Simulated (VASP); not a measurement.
A run of VASP 6.6.1 is set up as follows.

File INCAR:

```
  ALGO = Normal
  EDIFF = 1E-6
  ENCUT = 520
  GGA = PE
  ISIF = 2
  ISMEAR = -1
  LASPH = True
  LCHARG = False
  LREAL = False
  LWAVE = False
  NBANDS = 11
  NELM = 60
  PREC = Accurate
  SIGMA = 0.05
```

The input KPOINTS:

```
k-points
0
Gamma
  15 15 15
```

The input POSCAR:

```
Pt
1.0
   -1.5917987336      1.5917987336      1.5917987336
    1.5917987336     -1.5917987336      1.5917987336
    1.5917987336      1.5917987336     -1.5917987336
Pt
1
Direct
    0.0000000000      0.0000000000      0.0000000000
```

Potentials or basis: VASP PAW PBE potentials, release 64 (Pt).

Run with:

```console
$ cat potpaw_PBE.64/Pt/POTCAR > POTCAR
$ mpirun -np 1 vasp_std > vasp.out
```

(1) Predict the pressure.

(2) Predict the band gap on the k mesh.

Answers

(1) -4.8 GPa.

(2) zero (band 5 reaches 10.74 eV, above the bottom of band 6 at 8.73 eV).

Caveat: spin-orbit coupling is left out, which moves the levels of the heavy elements.

Timing: the PBE single point behind this took 24 s (wall time) on one MPI rank of Intel Xeon Platinum 8375C (Ice Lake). The host was shared with other jobs.
